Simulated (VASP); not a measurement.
# Ga2SbP (P-4m2) in VASP: further runs

The runs below take Ga2SbP through single point, with r2SCAN.

Everything below comes from runs of VASP 6.6.1. Logs are shortened: lines on timing, memory, paths and dates and some standing lists are left out, and cuts for length are marked.

### 1 The cell of the first run

Symmetry: P-4m2, No. 115, tetragonal system. The conventional cell has a = 4.093 Å, b = 4.093 Å, c = 5.803 Å, α = 90.00°, β = 90.00°, γ = 90.00°. P (site symmetry -4m2) has 4 Ga at 2.42 Å within 3.2 Å. Ga (site symmetry 2mm) has 2 P at 2.42 Å and 2 Sb at 2.60 Å within 3.2 Å. Sb (site symmetry -4m2) has 4 Ga at 2.60 Å within 3.4 Å.

### 2 Single point, r2SCAN

Input file POSCAR:

```
Ga2SbP
1.0
    4.0926218737      0.0000000000      0.0000000000
    0.0000000000      4.0926218737      0.0000000000
    0.0000000000      0.0000000000      5.8034925800
P Ga Sb
1 2 1
Direct
    0.0000000000      0.0000000000      0.0000000000
    0.0000000000      0.5000000000      0.7759653733
    0.5000000000      0.0000000000      0.2240346267
    0.5000000000      0.5000000000      0.5000000000
```

Input file INCAR.step1:

```
SYSTEM = Ga2SbP
  PREC = Accurate
  ENCUT = 520
  ISMEAR = -1
  SIGMA = 0.02
  LREAL = .FALSE.
  LASPH = .TRUE.
  NELM = 60
  NBANDS = 26
  GGA = PE
  ALGO = Normal
  EDIFF = 1E-4
  LWAVE = .TRUE.
  LCHARG = .FALSE.
```

Input file INCAR.step2:

```
SYSTEM = Ga2SbP
  PREC = Accurate
  ENCUT = 520
  EDIFF = 1E-6
  ISMEAR = -1
  SIGMA = 0.02
  LREAL = .FALSE.
  LASPH = .TRUE.
  NELM = 60
  ALGO = Normal
  ISIF = 2
  LWAVE = .FALSE.
  LCHARG = .FALSE.
  METAGGA = R2SCAN
  LMIXTAU = .TRUE.
  NBANDS = 26
  ISTART = 1
```

Input file KPOINTS:

```
regular mesh
0
G
  6 6 4
  0 0 0
```

Potentials or basis: VASP PAW PBE potentials, release 64 (P, Ga_d, Sb).

The run is started by

```sh
cat potpaw_PBE.64/P/POTCAR potpaw_PBE.64/Ga_d/POTCAR potpaw_PBE.64/Sb/POTCAR > POTCAR
cp INCAR.step1 INCAR
mpirun -np 1 vasp_std > vasp.out
cp INCAR.step2 INCAR
mpirun -np 1 vasp_std > vasp.out
```

OUTCAR:

```text
SYSTEM = Ga2SbP
   PREC = Accurate
   ENCUT = 520
   EDIFF = 1E-6
   ISMEAR = -1
   LREAL = .FALSE.
   LASPH = .TRUE.
   NELM = 60
   ISIF = 2
   METAGGA = R2SCAN
   ISTART = 1

 ion  position               nearest neighbor table
   1  0.000  0.000  0.000-   2 2.42   3 2.42   2 2.42   3 2.42
   2  0.000  0.500  0.776-   1 2.42   1 2.42   4 2.60   4 2.60
   3  0.500  0.000  0.224-   1 2.42   1 2.42   4 2.60   4 2.60
   4  0.500  0.500  0.500-   2 2.60   3 2.60   3 2.60   2 2.60

  LATTYP: Found a simple tetragonal cell.
 ALAT       =     4.0926218737
 C/A-ratio  =     1.4180378151

  Lattice vectors:

 A1 = (   4.0926218737,   0.0000000000,   0.0000000000)
 A2 = (   0.0000000000,   4.0926218737,   0.0000000000)
 A3 = (   0.0000000000,   0.0000000000,   5.8034925800)

Analysis of symmetry for initial positions (statically):
=====================================================================
 Subroutine PRICEL returns:
 Original cell was already a primitive cell.

 Routine SETGRP: Setting up the symmetry group for a
 simple tetragonal supercell.

 Subroutine GETGRP returns: Found  8 space group operations
 (whereof  8 operations were pure point group operations)
 out of a pool of 16 trial point group operations.

The static configuration has the point symmetry D_2d.

Analysis of symmetry for dynamics (positions and initial velocities):
=====================================================================
 Subroutine PRICEL returns:
 Original cell was already a primitive cell.

 Routine SETGRP: Setting up the symmetry group for a
 simple tetragonal supercell.

 Subroutine GETGRP returns: Found  8 space group operations
 (whereof  8 operations were pure point group operations)
 out of a pool of 16 trial point group operations.

The dynamic configuration has the point symmetry D_2d.

 Subroutine INISYM returns: Found  8 space group operations
 (whereof  8 operations are pure point group operations),
 and found     1 'primitive' translations

----------------------------------------------------------------------------------------

                                     Primitive cell

  volume of cell :      97.2059

  direct lattice vectors                    reciprocal lattice vectors
     4.092621874  0.000000000  0.000000000     0.244342143  0.000000000  0.000000000
     0.000000000  4.092621874  0.000000000     0.000000000  0.244342143  0.000000000
     0.000000000  0.000000000  5.803492580     0.000000000  0.000000000  0.172310033

  length of vectors
     4.092621874  4.092621874  5.803492580     0.244342143  0.244342143  0.172310033

  position of ions in fractional coordinates (direct lattice)
     0.000000000  0.000000000  0.000000000
     0.000000000  0.500000000  0.775965373
     0.500000000  0.000000000  0.224034627
     0.500000000  0.500000000  0.500000000

  ion indices of the primitive-cell ions
   primitive index   ion index
                 1           1
                 2           2
                 3           3
                 4           4

----------------------------------------------------------------------------------------

 KPOINTS: regular mesh

Automatic generation of k-mesh.
 Grid dimensions read from file:
 generate k-points for:    6    6    4

 Generating k-lattice:

  Cartesian coordinates                     Fractional coordinates (reciprocal lattice)
     0.040723691  0.000000000  0.000000000     0.166666667  0.000000000  0.000000000
     0.000000000  0.040723691  0.000000000     0.000000000  0.166666667  0.000000000
     0.000000000  0.000000000  0.043077508     0.000000000  0.000000000  0.250000000

  Length of vectors
     0.040723691  0.040723691  0.043077508

  Shift w.r.t. Gamma in fractional coordinates (k-lattice)
     0.000000000  0.000000000  0.000000000

 Subroutine IBZKPT returns following result:
 ===========================================

 Found     30 irreducible k-points:

 Following reciprocal coordinates:
            Coordinates               Weight
  0.000000  0.000000  0.000000      1.000000
  0.166667  0.000000  0.000000      4.000000
  0.333333  0.000000  0.000000      4.000000
  0.500000  0.000000  0.000000      2.000000
  0.166667  0.166667  0.000000      4.000000
  0.333333  0.166667  0.000000      8.000000
[... 16 lines left out ...]
  0.333333  0.000000  0.500000      4.000000
  0.500000  0.000000  0.500000      2.000000
 [... further k-points ...]
   k-points           NKPTS =     30   k-points in BZ     NKDIM =     30   number of bands    NBANDS=     26
   number of dos      NEDOS =    301   number of ions     NIONS =      4
   total plane-waves  NPLWV =  43200
   dimension x,y,z NGX =    30 NGY =   30 NGZ =   48
   dimension x,y,z NGXF=    60 NGYF=   60 NGZF=   96
   ions per type =               1   2   1
   NGX,Y,Z   is equivalent  to a cutoff of  12.19, 12.19, 13.75 a.u.
   NGXF,Y,Z  is equivalent  to a cutoff of  24.37, 24.37, 27.50 a.u.
 SYSTEM =  Ga2SbP
   PREC   = accura    normal or accurate (medium, high low for compatibility)
   ISTART =      1    job   : 0-new  1-cont  2-samecut
   ICHARG =      0    charge: 1-file 2-atom 10-const
   ISPIN  =      1    spin polarized calculation?
   LNONCOLLINEAR =      F non collinear calculations
   LSORBIT =      F    spin-orbit coupling
   LASPH  =      T    aspherical Exc in radial PAW
   ENCUT  =  520.0 eV  38.22 Ry    6.18 a.u.   7.61  7.61 10.79*2*pi/ulx,y,z
   NELM   =     60;   NELMIN=  2; NELMDL=  0     # of ELM steps
   EDIFF  = 0.1E-05   stopping-criterion for ELM
   LREAL  =      F    real-space projection
   EDIFFG = 0.1E-04   stopping-criterion for IOM
   NSW    =      0    number of steps for IOM
   IBRION =     -1    ionic relax: 0-MD 1-quasi-New 2-CG
   NFREE  =      0    steps in history (QN), initial steepest desc. (CG)
   ISIF   =      2    stress and relaxation
   ISYM   =      2    0-nonsym 1-usesym 2-fastsym
   POTIM  = 0.5000    time-step for ionic-motion
   TEBEG  =    0.0;   TEEND  =   0.0 temperature during run
   PSTRESS=    0.0 pullay stress
   NELECT =      36.0000    total number of electrons
   NUPDOWN=      -1.0000    fix difference up-down
   EMIN   =  10.00;   EMAX   =-10.00  energy-range for DOS
   EFERMI =   0.00;   METHOD = LEGACY
   ISMEAR =    -1;   SIGMA  =   0.02  broadening in eV -4-tet -1-fermi 0-gaus
   EFERMI_NEDOS =   21; number of points for ismear=-14 and -15
   IALGO  =     38    algorithm
   IMIX   =      4    mixing-type and parameters
     AMIX     =   0.40;   BMIX     =  1.00
     AMIX_MAG =   1.60;   BMIX_MAG =  1.00
  volume/ion in A,a.u.               =      24.30       163.99
  Fermi-wavevector in a.u.,A,eV,Ry     =   1.175650  2.221657 18.805337  1.382153
  Thomas-Fermi vector in A             =   2.312027
   LORBIT       =      0    0 simple, 1 ext, 2 COOP (PROOUT), +10 PAW based schemes
   METAGGA = R2SCAN    functional components
   LHFCALC =     F    Hartree Fock is set to
   AEXX    =    0.0000 exact exchange contribution
   IVDW    =     0    specifies the selected vdW correction
   LEPSILON=     F    determine dielectric tensor
   LRPA    =     F    only Hartree local field effects (RPA)
 non-spin polarized calculation
  energy-cutoff  :      520.00
  volume of cell :       97.21
 maximum number of plane-waves:      2632
   NGX = 15   NGY = 15   NGZ = 21

 number of electron      36.0000032 magnetization

 Free energy of the ion-electron system (eV)
  ---------------------------------------------------
  ext. energy  EPLUGINS =         0.00000000
  ---------------------------------------------------
  free energy    TOTEN  =       -58.73442239 eV

  energy without entropy =      -58.73442232  energy(sigma->0) =      -58.73442235

 E-fermi :   5.0771     XC(G=0): -10.1093

 val. band max:        4.8332396567   @ k =   0.0000   0.0000   0.0000
 cond. band min:       5.3073425829   @ k =   0.0000   0.0000   0.0000
 fundamental gap:      0.4741029262
 Fermi energy:         5.0770667712

 k-point     1 :       0.0000    0.0000    0.0000
  band No.  band energies     occupation
      1     -10.7604      2.00000
      2     -10.6828      2.00000
      3     -10.6828      2.00000
      4     -10.6748      2.00000
      5     -10.6359      2.00000
      6     -10.6359      2.00000
[... 18 lines left out ...]
     25      12.0733      0.00000
     26      14.0518      0.00000

 k-point     2 :       0.1667    0.0000    0.0000
  band No.  band energies     occupation
      1     -10.7561      2.00000
      2     -10.6917      2.00000
      3     -10.6798      2.00000
      4     -10.6709      2.00000
      5     -10.6407      2.00000
      6     -10.6392      2.00000
[... 18 lines left out ...]
     25      12.7100      0.00000
     26      13.0045      0.00000

 k-point     3 :       0.3333    0.0000    0.0000
  band No.  band energies     occupation
      1     -10.7495      2.00000
      2     -10.7087      2.00000
      3     -10.6721      2.00000
      4     -10.6660      2.00000
      5     -10.6477      2.00000
      6     -10.6457      2.00000
[... 18 lines left out ...]
     25      11.4925      0.00000
     26      12.0778      0.00000

 k-point     4 :       0.5000    0.0000    0.0000
  band No.  band energies     occupation
      1     -10.7473      2.00000
      2     -10.7169      2.00000
      3     -10.6650      2.00000
      4     -10.6647      2.00000
      5     -10.6554      2.00000
      6     -10.6461      2.00000
[... 18 lines left out ...]
     25      11.0673      0.00000
     26      11.2262      0.00000
[... 496 lines left out ...]
      1     -10.7422      2.00000
      2     -10.7020      2.00000
      3     -10.6701      2.00000
      4     -10.6698      2.00000
      5     -10.6518      2.00000
      6     -10.6517      2.00000
[... 18 lines left out ...]
     25      10.5786      0.00000
     26      10.8527      0.00000

 k-point    23 :       0.3333    0.0000    0.5000
  band No.  band energies     occupation
      1     -10.7448      2.00000
      2     -10.7130      2.00000
      3     -10.6696      2.00000
      4     -10.6685      2.00000
      5     -10.6558      2.00000
      6     -10.6512      2.00000
[... 18 lines left out ...]
     25      11.2588      0.00000
     26      12.7834      0.00000

 k-point    24 :       0.5000    0.0000    0.5000
  band No.  band energies     occupation
      1     -10.7478      2.00000
      2     -10.7191      2.00000
      3     -10.6695      2.00000
      4     -10.6673      2.00000
      5     -10.6580      2.00000
      6     -10.6497      2.00000
[... 18 lines left out ...]
     25      11.9557      0.00000
     26      12.7562      0.00000

 [... further k-points ...]

------------------------ aborting loop because EDIFF is reached ----------------------------------------

  FORCE on cell =-STRESS in cart. coord.  units (eV):
  Direction    XX          YY          ZZ          XY          YZ          ZX
  --------------------------------------------------------------------------------------
  -------------------------------------------------------------------------------------
  Total        0.0551976      0.0551976      0.0198166      0.0000000      0.0000000      0.0000000
  in kB        0.9097843      0.9097843      0.3266226      0.0000000      0.0000000      0.0000000
  external PRESSURE =       0.7153970 kB  Pullay stress =       0.0000000 kB

 VOLUME and BASIS-vectors are now :
 -----------------------------------------------------------------------------
  energy-cutoff  :      520.00
  volume of cell :       97.21
      direct lattice vectors                 reciprocal lattice vectors
     4.092621874  0.000000000  0.000000000     0.244342143  0.000000000  0.000000000
     0.000000000  4.092621874  0.000000000     0.000000000  0.244342143  0.000000000
     0.000000000  0.000000000  5.803492580     0.000000000  0.000000000  0.172310033

 POSITION                                       TOTAL-FORCE (eV/Angst)
 -----------------------------------------------------------------------------------
      0.00000      0.00000      0.00000         0.000000      0.000000      0.000000
      0.00000      2.04631      4.50331        -0.000000     -0.000000      0.013957
      2.04631      0.00000      1.30018         0.000000      0.000000     -0.013957
      2.04631      2.04631      2.90175         0.000000      0.000000      0.000000
 -----------------------------------------------------------------------------------
    total drift:                                0.000000      0.000000      0.000000

  FREE ENERGIE OF THE ION-ELECTRON SYSTEM (eV)
  ---------------------------------------------------
  free  energy   TOTEN  =       -58.7344223916 eV

  energy  without entropy=      -58.7344223177  energy(sigma->0) =      -58.73442235
```

Run time: 96 s. Hardware: 1 thread of Intel Xeon 6975P-C (Granite Rapids), shared host; peak memory 0.25 GiB.

Results:

| Property | Result |
| --- | --- |
| Free energy | -58.7344 eV |
| Pressure | 0.1 GPa |
| Largest force | 0.014 eV/Å |
| Band gap on the k mesh | 0.47 eV |

Forces on the atoms (eV/Å):
```
P    0.000  0.000  0.000
Ga   0.000  0.000  0.014
Ga   0.000  0.000 -0.014
Sb   0.000  0.000  0.000
```

Levels at points of the mesh, in eV from the valence-band top:
| k point | band 16 | band 17 | band 18 | band 19 | band 20 | band 21 |
| --- | --- | --- | --- | --- | --- | --- |
| (0.00, 0.00, 0.00) | -0.26 | 0.00 | 0.00 | 0.47 | 1.19 | 2.09 |
| (0.50, 0.00, 0.00) | -3.53 | -2.26 | -0.70 | 1.90 | 3.37 | 4.83 |
| (0.50, 0.50, 0.00) | -2.94 | -2.94 | -2.61 | 1.12 | 1.36 | 1.36 |
| (0.00, 0.00, 0.50) | -2.68 | -1.22 | -1.22 | 1.21 | 1.85 | 3.11 |
| (0.50, 0.00, 0.50) | -1.48 | -1.35 | -0.55 | 0.56 | 1.52 | 3.95 |
| (0.50, 0.50, 0.50) | -3.77 | -3.66 | -3.54 | 4.24 | 4.24 | 4.41 |

Caveat: semilocal functionals underestimate gaps, and a narrow one can read as zero; the PAW data sets were made with another functional, which shifts forces and pressure a little; spin-orbit coupling is left out, which moves the levels of the heavy elements.

### 3 Single point, r2SCAN (25.03 Å³/atom)

This run uses another cell than the first one, of 25.03 Å³/atom.

Input file POSCAR:

```
Ga2SbP
1.0
    4.1331455178      0.0000000000      0.0000000000
    0.0000000000      4.1331455178      0.0000000000
    0.0000000000      0.0000000000      5.8609566397
P Ga Sb
1 2 1
Direct
    0.0000000000      0.0000000000      0.0000000000
    0.0000000000      0.5000000000      0.7759653733
    0.5000000000      0.0000000000      0.2240346267
    0.5000000000      0.5000000000      0.5000000000
```

Input file INCAR.step1:

```
PREC     = Accurate       # precision mode
ENCUT    = 520            # plane-wave cutoff, eV
ISMEAR   = -1             # smearing method
SIGMA    = 0.02           # smearing width, eV
LREAL    = False          # projectors in reciprocal space
LASPH    = True           # aspherical terms in the spheres
NELM     = 80             # most SCF steps
NBANDS   = 26             # bands
GGA      = PE             # functional
ALGO     = Normal         # electronic algorithm
EDIFF    = 1E-4           # SCF threshold, eV
LWAVE    = True           # write WAVECAR
LCHARG   = False          # write CHGCAR
```

Input file INCAR.step2:

```
PREC     = Accurate       # precision mode
ENCUT    = 520            # plane-wave cutoff, eV
EDIFF    = 1E-6           # SCF threshold, eV
ISMEAR   = -1             # smearing method
SIGMA    = 0.02           # smearing width, eV
LREAL    = False          # projectors in reciprocal space
LASPH    = True           # aspherical terms in the spheres
NELM     = 80             # most SCF steps
ALGO     = Normal         # electronic algorithm
ISIF     = 2              # what is computed and relaxed
LWAVE    = False          # write WAVECAR
LCHARG   = True           # write CHGCAR
METAGGA  = R2SCAN         # meta-GGA
LMIXTAU  = True         
LELF     = True           # ELF
LVHAR    = True         
NBANDS   = 26             # bands
ISTART   = 1
```

Input file KPOINTS:

```
Automatic mesh
0
Gamma
  6 6 4
```

Potentials or basis: VASP PAW PBE potentials, release 64 (P, Ga_d, Sb).

The run is started by

```sh
cat potpaw_PBE.64/P/POTCAR potpaw_PBE.64/Ga_d/POTCAR potpaw_PBE.64/Sb/POTCAR > POTCAR
cp INCAR.step1 INCAR
mpirun -np 1 vasp_std > vasp.out
cp INCAR.step2 INCAR
mpirun -np 1 vasp_std > vasp.out
```

Wall time 83 s (1 thread of Intel Xeon 6975P-C (Granite Rapids), shared host); peak memory 0.27 GiB.

It converged, with:

```
Free energy            : -58.7177 eV
Pressure               : -1.8 GPa
Largest force          : 0.021 eV/Å
Band gap on the k mesh : 0.35 eV
```

Forces on the atoms (eV/Å):
```
P    0.000  0.000  0.000
Ga   0.000  0.000 -0.021
Ga   0.000  0.000  0.021
Sb   0.000  0.000  0.000
```

Stress tensor (GPa, compression positive):
```
-1.80  0.00  0.00
 0.00 -1.80  0.00
 0.00  0.00 -1.89
```

Levels at points of the mesh, in eV from the valence-band top:
```csv
k point,band 14,band 15,band 16,band 17,band 18,band 19,band 20,band 21,band 22,band 23
"(0.00, 0.00, 0.00)",-3.04,-3.04,-0.26,0.00,0.00,0.35,1.22,2.03,3.38,3.38
"(0.50, 0.00, 0.00)",-5.70,-3.53,-3.40,-2.18,-0.66,1.86,3.30,4.77,4.89,5.27
"(0.50, 0.50, 0.00)",-7.09,-3.12,-2.83,-2.83,-2.51,1.18,1.38,1.38,1.85,8.81
"(0.00, 0.00, 0.50)",-3.95,-2.58,-2.58,-1.16,-1.16,1.23,1.90,3.03,3.88,5.99
"(0.50, 0.00, 0.50)",-6.55,-2.14,-1.42,-1.31,-0.53,0.50,1.42,3.96,4.12,4.50
"(0.50, 0.50, 0.50)",-6.93,-3.63,-3.63,-3.52,-3.39,4.12,4.12,4.41,4.77,5.23
```

Caveat: semilocal functionals underestimate gaps, and a narrow one can read as zero; the PAW data sets were made with another functional, which shifts forces and pressure a little; spin-orbit coupling is left out, which moves the levels of the heavy elements. A k mesh can miss the band edges.
